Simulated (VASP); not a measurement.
## Ti2Al2S: single point with LDA

The system is Ti2Al2S, a slab with vacuum.

```xyz
5
Lattice="3.0180 0.0000 0.0000 0.0000 3.0180 0.0000 0.0000 0.0000 19.5270" Properties=species:S:1:pos:R:3 pbc="T T T"
Ti    1.5090    1.5090    7.4090
Ti    1.5090    1.5090   10.4270
Al    0.0000    0.0000    5.9000
Al    0.0000    0.0000    8.9180
S     1.5090    1.5090   13.6270
```

* Program: VASP 6.6.1
* Task: single point
* Functional: LDA
* Potentials or basis: VASP PAW LDA potentials, release 64 (Ti_sv, Al, S)
* Cutoff: 400 eV
* k mesh: 6 × 6 × 1
* Occupations: gaussian, width 0.1 eV
* Spin: no spin polarisation
* Dipole correction: yes
* Further INCAR settings: ALGO = Normal; EDIFF = 1e-06; NBANDS = 26; NELMDL = -8

```
Largest force          : 2.619 eV/Å
Band gap on the k mesh : zero (bands 18 and 19 overlap by 0.77 eV)
```

Forces on the atoms (eV/Å):
```
Ti   0.000  0.000 -1.175
Ti   0.000  0.000  2.619
Al   0.000  0.000 -0.302
Al   0.000  0.000  0.478
S    0.000  0.000 -1.620
```

Levels at points of the mesh, in eV from the Fermi level:
```
           k point  band 14  band 15  band 16  band 17  band 18  band 19  band 20  band 21  band 22  band 23
(0.00, 0.00, 0.00)    -1.94    -1.47    -0.86     0.56     0.56     0.58     1.28     1.28     1.64     1.64
(0.50, 0.00, 0.00)    -2.87    -1.33    -0.91    -0.84    -0.51     0.09     0.38     0.66     0.84     1.08
(0.50, 0.50, 0.00)    -2.53    -2.53    -1.62    -1.62    -0.89    -0.10     0.99     0.99     1.27     1.77
```

Run time: 78 s on 1 thread of Intel Xeon 8481C, with other jobs on the host, peak memory 0.19 GiB.
